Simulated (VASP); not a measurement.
Here is a VASP 6.6.1 calculation.

The input INCAR:

```
SYSTEM = Al
  ALGO = Fast
  EDIFF = 1E-7
  EDIFFG = -0.01
  ENCUT = 600
  GGA = PE
  IBRION = 2
  ISIF = 4
  ISMEAR = 0
  LASPH = .True.
  LCHARG = .False.
  LREAL = .False.
  LWAVE = .False.
  NELM = 60
  NSW = 50
  PREC = Accurate
  SIGMA = 0.1
```

File KPOINTS:

```
k-points
0
Gamma
  26 26 26
  0 0 0
```

File POSCAR:

```
Al
1.0
   -1.4426278525      1.4428304316      2.0406787396
    1.4426278525     -1.4428304316      2.0406787396
    1.4426278525      1.4428304316     -2.0406787396
Al
1
Direct
    0.5000000000      0.5000000000      0.0000000000
```

Potentials or basis: VASP PAW PBE potentials, release 64 (Al).

Launch:

```bash
$ cat potpaw_PBE.64/Al/POTCAR > POTCAR
$ mpirun -np 1 vasp_std > vasp.out
```

Problem. Estimate the band gap on the k mesh.

Solution. Zero (an odd number of electrons rules out a gap without spin polarisation).

Final structure:
```
Al
1.0
    -1.44263    1.44283    2.04068
     1.44263   -1.44283    2.04068
     1.44263    1.44283   -2.04068
Al
1
Direct
  0.50000 0.50000 0.00000
```

Time and hardware: the PBE cell relaxation behind this took 1.8 min of wall time on one MPI rank of Intel Xeon 8481C. The host was shared with other jobs, which can slow a run.
